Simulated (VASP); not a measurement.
# AlCu6 (I4/mmm) in VASP: single point with PBE

Aim: the single point of AlCu6 with PBE.

Program: VASP 6.6.1. These are calculated values, not measurements. Logs are shortened: lines on timing, memory, paths and dates and some standing lists are left out, and cuts for length are marked.

### 1 The cell of the first run

It takes space group I4/mmm (No. 139, tetragonal). Conventional cell: a = 6.157 Å, b = 6.157 Å, c = 4.798 Å, α = 90.00°, β = 90.00°, γ = 90.00°. Within 3.4 Å of Al (site symmetry 4/mmm) lie 20 Cu at 2.60 to 3.30 Å. Cu (site symmetry m2m) has 8 Cu at 2.49 to 2.54 Å and 3 Al at 2.60 to 2.97 Å within 3.3 Å. Cu (site symmetry -4m2) has 10 Cu at 2.40 to 2.52 Å and 4 Al at 3.30 Å within 3.4 Å.

The cell was generated, and may not be a known phase.

### 2 Single point, PBE

The input, INCAR:

```
ALGO = Normal ; EDIFF = 1E-6
ENCUT = 600 ; GGA = PE
GGA_COMPAT = F ; ISIF = 2
ISMEAR = 0 ; LASPH = T
LCHARG = F ; LREAL = F
LWAVE = F ; NBANDS = 44
NELM = 120 ; PREC = Accurate
SIGMA = 0.2
```

The input, KPOINTS:

```
k-points
0
Gamma
  4 4 4
```

The input, POSCAR:

```
AlCu6
1.0
   -3.0784316901      3.0784316901      2.3991778375
    3.0784316901     -3.0784316901      2.3991778375
    3.0784316901      3.0784316901     -2.3991778375
Al Cu
1 6
Direct
    0.5000000000      0.5000000000      0.0000000000
    0.7981251527      0.7981251527      0.5962503054
    0.2018748473      0.2018748473      0.4037496946
    0.7981251527      0.2018748473      0.0000000000
    0.2018748473      0.7981251527      0.0000000000
    0.7500000000      0.2500000000      0.5000000000
    0.2500000000      0.7500000000      0.5000000000
```

Potentials or basis: VASP PAW PBE potentials, release 64 (Al, Cu).

On the command line:

```
cat potpaw_PBE.64/Al/POTCAR potpaw_PBE.64/Cu/POTCAR > POTCAR
mpirun -np 1 vasp_std > vasp.out
```

OUTCAR:

```text
EDIFF = 1E-6
   ENCUT = 600
   GGA = PE
   ISIF = 2
   ISMEAR = 0
   LASPH = T
   LREAL = F
   NELM = 120
   PREC = Accurate

 ion  position               nearest neighbor table
   1  0.500  0.500  0.000-   2 2.60   3 2.60   5 2.60   4 2.60   5 2.97   4 2.97   5 2.97   4 2.97
                             3 2.97   2 2.97   2 2.97   3 2.97
   2  0.798  0.798  0.596-   4 2.49   5 2.49   6 2.52   7 2.52   6 2.52   7 2.52   3 2.54   3 2.54
                             1 2.60   1 2.97   1 2.97
   3  0.202  0.202  0.404-   4 2.49   5 2.49   6 2.52   7 2.52   6 2.52   7 2.52   2 2.54   2 2.54
                             1 2.60   1 2.97   1 2.97
   4  0.798  0.202  0.000-   2 2.49   3 2.49   7 2.52   6 2.52   6 2.52   7 2.52   5 2.54   5 2.54
                             1 2.60   1 2.97   1 2.97
   5  0.202  0.798  0.000-   2 2.49   3 2.49   6 2.52   7 2.52   7 2.52   6 2.52   4 2.54   4 2.54
                             1 2.60   1 2.97   1 2.97
   6  0.750  0.250  0.500-   7 2.40   7 2.40   2 2.52   3 2.52   5 2.52   4 2.52   5 2.52   4 2.52
                             2 2.52   3 2.52
   7  0.250  0.750  0.500-   6 2.40   6 2.40   2 2.52   3 2.52   4 2.52   5 2.52   4 2.52   5 2.52
                             2 2.52   3 2.52

  LATTYP: Found a body centered tetragonal cell.
 ALAT       =     6.1568633802
 C/A-ratio  =     0.7793506821

  Lattice vectors:

 A1 = (  -3.0784316901,   3.0784316901,   2.3991778375)
 A2 = (   3.0784316901,  -3.0784316901,   2.3991778375)
 A3 = (   3.0784316901,   3.0784316901,  -2.3991778375)

Analysis of symmetry for initial positions (statically):
=====================================================================
 Subroutine PRICEL returns:
 Original cell was already a primitive cell.

 Routine SETGRP: Setting up the symmetry group for a
 body centered tetragonal supercell.

 Subroutine GETGRP returns: Found 16 space group operations
 (whereof 16 operations were pure point group operations)
 out of a pool of 16 trial point group operations.

The static configuration has the point symmetry D_4h.

Analysis of symmetry for dynamics (positions and initial velocities):
=====================================================================
 Subroutine PRICEL returns:
 Original cell was already a primitive cell.

 Routine SETGRP: Setting up the symmetry group for a
 body centered tetragonal supercell.

 Subroutine GETGRP returns: Found 16 space group operations
 (whereof 16 operations were pure point group operations)
 out of a pool of 16 trial point group operations.

The dynamic configuration has the point symmetry D_4h.

 Subroutine INISYM returns: Found 16 space group operations
 (whereof 16 operations are pure point group operations),
 and found     1 'primitive' translations

----------------------------------------------------------------------------------------

                                     Primitive cell

  volume of cell :      90.9456

  direct lattice vectors                    reciprocal lattice vectors
    -3.078431690  3.078431690  2.399177837     0.000000000  0.162420365  0.208404726
     3.078431690 -3.078431690  2.399177837     0.162420365  0.000000000  0.208404726
     3.078431690  3.078431690 -2.399177837     0.162420365  0.162420365  0.000000000

  length of vectors
     4.970868902  4.970868902  4.970868902     0.264221318  0.264221318  0.229697084

  position of ions in fractional coordinates (direct lattice)
     0.500000000  0.500000000  0.000000000
     0.798125153  0.798125153  0.596250305
     0.201874847  0.201874847  0.403749695
     0.798125153  0.201874847  0.000000000
     0.201874847  0.798125153  0.000000000
     0.750000000  0.250000000  0.500000000
     0.250000000  0.750000000  0.500000000

  ion indices of the primitive-cell ions
   primitive index   ion index
                 1           1
                 2           2
                 3           3
                 4           4
                 5           5
                 6           6
                 7           7

----------------------------------------------------------------------------------------

 KPOINTS: k-points

Automatic generation of k-mesh.
 Grid dimensions read from file:
 generate k-points for:    4    4    4

 Generating k-lattice:

  Cartesian coordinates                     Fractional coordinates (reciprocal lattice)
     0.000000000  0.040605091  0.052101182     0.250000000  0.000000000  0.000000000
     0.040605091  0.000000000  0.052101182     0.000000000  0.250000000  0.000000000
     0.040605091  0.040605091  0.000000000     0.000000000  0.000000000  0.250000000

  Length of vectors
     0.066055330  0.066055330  0.057424271

  Shift w.r.t. Gamma in fractional coordinates (k-lattice)
     0.000000000  0.000000000  0.000000000

 Subroutine IBZKPT returns following result:
 ===========================================

 Found     13 irreducible k-points:

 Following reciprocal coordinates:
            Coordinates               Weight
  0.000000  0.000000  0.000000      1.000000
  0.250000  0.000000 -0.000000      8.000000
  0.500000  0.000000 -0.000000      4.000000
  0.250000  0.250000 -0.000000      8.000000
  0.500000  0.250000 -0.000000     16.000000
 -0.250000  0.250000  0.000000      4.000000
  0.500000  0.500000 -0.000000      2.000000
  0.250000  0.250000  0.250000      2.000000
 -0.250000  0.250000  0.250000      4.000000
  0.500000  0.500000  0.250000      4.000000
 -0.250000  0.500000  0.250000      8.000000
 -0.250000 -0.250000  0.250000      2.000000
  0.500000  0.500000  0.500000      1.000000
   k-points           NKPTS =     13   k-points in BZ     NKDIM =     13   number of bands    NBANDS=     44
   number of dos      NEDOS =    301   number of ions     NIONS =      7
   total plane-waves  NPLWV =  64000
   dimension x,y,z NGX =    40 NGY =   40 NGZ =   40
   dimension x,y,z NGXF=    80 NGYF=   80 NGZF=   80
   ions per type =               1   6
   NGX,Y,Z   is equivalent  to a cutoff of  13.38, 13.38, 13.38 a.u.
   NGXF,Y,Z  is equivalent  to a cutoff of  26.76, 26.76, 26.76 a.u.
 SYSTEM =  unknown system
   PREC   = accura    normal or accurate (medium, high low for compatibility)
   ISTART =      0    job   : 0-new  1-cont  2-samecut
   ICHARG =      2    charge: 1-file 2-atom 10-const
   ISPIN  =      1    spin polarized calculation?
   LNONCOLLINEAR =      F non collinear calculations
   LSORBIT =      F    spin-orbit coupling
   LASPH  =      T    aspherical Exc in radial PAW
   ENCUT  =  600.0 eV  44.10 Ry    6.64 a.u.   9.93  9.93  9.93*2*pi/ulx,y,z
   NELM   =    120;   NELMIN=  2; NELMDL= -5     # of ELM steps
   EDIFF  = 0.1E-05   stopping-criterion for ELM
   LREAL  =      F    real-space projection
   EDIFFG = 0.1E-04   stopping-criterion for IOM
   NSW    =      0    number of steps for IOM
   IBRION =     -1    ionic relax: 0-MD 1-quasi-New 2-CG
   NFREE  =      0    steps in history (QN), initial steepest desc. (CG)
   ISIF   =      2    stress and relaxation
   ISYM   =      2    0-nonsym 1-usesym 2-fastsym
   POTIM  = 0.5000    time-step for ionic-motion
   TEBEG  =    0.0;   TEEND  =   0.0 temperature during run
   PSTRESS=    0.0 pullay stress
   NELECT =      69.0000    total number of electrons
   NUPDOWN=      -1.0000    fix difference up-down
   EMIN   =  10.00;   EMAX   =-10.00  energy-range for DOS
   EFERMI =   0.00;   METHOD = LEGACY
   ISMEAR =     0;   SIGMA  =   0.20  broadening in eV -4-tet -1-fermi 0-gaus
   EFERMI_NEDOS =   21; number of points for ismear=-14 and -15
   IALGO  =     38    algorithm
   IMIX   =      4    mixing-type and parameters
     AMIX     =   0.40;   BMIX     =  1.00
     AMIX_MAG =   1.60;   BMIX_MAG =  1.00
  volume/ion in A,a.u.               =      12.99        87.68
  Fermi-wavevector in a.u.,A,eV,Ry     =   1.493129  2.821605 30.333299  2.229435
  Thomas-Fermi vector in A             =   2.605569
   LORBIT       =      0    0 simple, 1 ext, 2 COOP (PROOUT), +10 PAW based schemes
   GGA     = PE    functional components
   LHFCALC =     F    Hartree Fock is set to
   AEXX    =    0.0000 exact exchange contribution
   IVDW    =     0    specifies the selected vdW correction
   LEPSILON=     F    determine dielectric tensor
   LRPA    =     F    only Hartree local field effects (RPA)
 non-spin polarized calculation
 Gauss-broadening in eV      SIGMA  =   0.20
  energy-cutoff  :      600.00
  volume of cell :       90.95
 maximum number of plane-waves:      3055
   NGX = 19   NGY = 19   NGZ = 19

 number of electron      69.0000008 magnetization

 Free energy of the ion-electron system (eV)
  ---------------------------------------------------
  ext. energy  EPLUGINS =         0.00000000
  ---------------------------------------------------
  free energy    TOTEN  =       -25.63686620 eV

  energy without entropy =      -25.55090823  energy(sigma->0) =      -25.59388722

 E-fermi :   7.2651     XC(G=0): -12.0096

 val. band max:        7.2627962443   @ k =   0.5000   0.5000  -0.0000
 cond. band min:       7.3055426047   @ k =   0.5000   0.5000   0.2500
 fundamental gap:      0.0427463604
 Fermi energy:         7.2650974314

 k-point     1 :       0.0000    0.0000    0.0000
  band No.  band energies     occupation
      1      -2.2225      2.00000
      2       2.0501      2.00000
      3       2.5650      2.00000
      4       2.5650      2.00000
      5       2.6208      2.00000
      6       2.8229      2.00000
[... 36 lines left out ...]
     43      12.9549      0.00000
     44      14.4860      0.00000

 k-point     2 :       0.2500    0.0000   -0.0000
  band No.  band energies     occupation
      1      -1.5514      2.00000
      2       2.0447      2.00000
      3       2.4532      2.00000
      4       2.6720      2.00000
      5       2.7091      2.00000
      6       2.7906      2.00000
[... 36 lines left out ...]
     43      14.1420      0.00000
     44      15.5035      0.00000

 k-point     3 :       0.5000    0.0000   -0.0000
  band No.  band energies     occupation
      1       0.1727      2.00000
      2       0.4516      2.00000
      3       2.4143      2.00000
      4       2.7547      2.00000
      5       2.8830      2.00000
      6       3.0644      2.00000
[... 36 lines left out ...]
     43      15.0945      0.00000
     44      15.2140      0.00000

 k-point     4 :       0.2500    0.2500   -0.0000
  band No.  band energies     occupation
      1      -0.1436      2.00000
      2       1.3767      2.00000
      3       1.6130      2.00000
      4       2.6131      2.00000
      5       2.9474      2.00000
      6       3.0096      2.00000
[... 365 lines left out ...]
     43      15.0866      0.00000
     44      16.3499      0.00000

 k-point    12 :      -0.2500   -0.2500    0.2500
  band No.  band energies     occupation
      1      -0.5985      2.00000
      2       1.9173      2.00000
      3       2.3805      2.00000
      4       2.3805      2.00000
      5       2.4264      2.00000
      6       2.9713      2.00000
[... 36 lines left out ...]
     43      16.0830      0.00000
     44      17.4175      0.00000

 k-point    13 :       0.5000    0.5000    0.5000
  band No.  band energies     occupation
      1       1.1269      2.00000
      2       1.4349      2.00000
      3       1.4349      2.00000
      4       1.5349      2.00000
      5       2.6693      2.00000
      6       3.3106      2.00000
[... 36 lines left out ...]
     43      14.4169      0.00000
     44      14.4169      0.00000

------------------------ aborting loop because EDIFF is reached ----------------------------------------

  FORCE on cell =-STRESS in cart. coord.  units (eV):
  Direction    XX          YY          ZZ          XY          YZ          ZX
  --------------------------------------------------------------------------------------
  -------------------------------------------------------------------------------------
  Total        0.3229425      0.3229425      0.1673795      0.0000000      0.0000000      0.0000000
  in kB        5.6892402      5.6892402      2.9487054      0.0000000      0.0000000      0.0000000
  external PRESSURE =       4.7757286 kB  Pullay stress =       0.0000000 kB

 VOLUME and BASIS-vectors are now :
 -----------------------------------------------------------------------------
  energy-cutoff  :      600.00
  volume of cell :       90.95
      direct lattice vectors                 reciprocal lattice vectors
    -3.078431690  3.078431690  2.399177837     0.000000000  0.162420365  0.208404726
     3.078431690 -3.078431690  2.399177837     0.162420365  0.000000000  0.208404726
     3.078431690  3.078431690 -2.399177837     0.162420365  0.162420365  0.000000000

 POSITION                                       TOTAL-FORCE (eV/Angst)
 -----------------------------------------------------------------------------------
      0.00000      0.00000      2.39918        -0.000000      0.000000     -0.000000
      1.83552      1.83552      2.39918         0.002024      0.002024      0.000000
      1.24292      1.24292     -0.00000        -0.002024     -0.002024     -0.000000
     -1.83552      1.83552      2.39918        -0.002024      0.002024     -0.000000
      1.83552     -1.83552      2.39918         0.002024     -0.002024     -0.000000
      0.00000      3.07843      1.19959        -0.000000      0.000000     -0.000000
      3.07843      0.00000      1.19959        -0.000000      0.000000     -0.000000
 -----------------------------------------------------------------------------------
    total drift:                                0.000000     -0.000000      0.000000

  FREE ENERGIE OF THE ION-ELECTRON SYSTEM (eV)
  ---------------------------------------------------
  free  energy   TOTEN  =       -25.6368662029 eV

  energy  without entropy=      -25.5509082337  energy(sigma->0) =      -25.59388722
```

Wall time 64 s (1 thread of Intel Xeon 8481C, shared host); peak memory 0.26 GiB.

Results:

| Property | Result |
| --- | --- |
| Free energy | -25.6369 eV |
| Pressure | 0.5 GPa |
| Band gap on the k mesh | zero (an odd number of electrons rules out a gap without spin polarisation) |

Forces on the atoms (eV/Å):
```
Al   0.000  0.000  0.000
Cu   0.002  0.002  0.000
Cu  -0.002 -0.002  0.000
Cu  -0.002  0.002  0.000
Cu   0.002 -0.002  0.000
Cu   0.000  0.000  0.000
Cu   0.000  0.000  0.000
```

Caveat: the k points lie up to 0.42 Å⁻¹ apart, too coarse for converged energies and pressures of a metal.

The gap in the log of VASP goes by the Fermi energy; the results here count the filled bands.